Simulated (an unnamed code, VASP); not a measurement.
## One calculation of NaB2, two programs

```
Na B
1.0
     0.00000    3.13410    3.13410
     3.13410    0.00000    3.13410
     3.13410    3.13410    0.00000
Na B
2 4
Direct
  0.75000 0.75000 0.75000
  0.50000 0.50000 0.50000
  0.10269 0.69192 0.10269
  0.10269 0.10269 0.10269
  0.69192 0.10269 0.10269
  0.10269 0.10269 0.69192
```

Alike in both runs: functional PBE; k mesh 6 × 6 × 6; occupations gaussian, width 0.1 eV; no spin polarisation.

The unnamed code relaxed the structure, and its values are those at the end. VASP's run is a single point on that final structure, the one shown.

|  | VASP | unnamed code |
| --- | --- | --- |
| version | VASP 6.6.1 | unnamed code |
| potentials or method | VASP PAW PBE potentials, release 64 (Na_pv, B) | scalar-relativistic, plane waves, PAW |
| plane-wave cutoff (eV) | 520 | 420 |
| valence electrons in the cell | 26 | 30 |

|  | VASP | unnamed code | unnamed code less VASP |
| --- | --- | --- | --- |
| gap on the k mesh at the Fermi level (eV) | none | none | - |
| pressure (GPa) | 0.4 | 0.2 | -0.15 |
| rms of the force components (eV/Å) | 0.019 | 0.016 | -0.0028 |

A gap of «none» marks a metal or a gap that the smearing closes. With one functional, cell and mesh, what is left measures potentials, basis and numerics. VASP's potentials hold 26 valence electrons a cell and the unnamed code's 30, so a difference there can come from the potentials and not from the codes.

Run times:

- unnamed code: 5.6 s of wall time on 1 thread of an Arm Neoverse V2, started by `dft run input.yaml --threads 1 --pin off --max-ram 2560MiB --backend cpu --events-out ev --progress --plain --runs-dir out`.

Each time is that of a single run on a shared host, so it is rough. The unnamed code's time covers its whole relaxation, of 3 steps. The unnamed code was a development build.
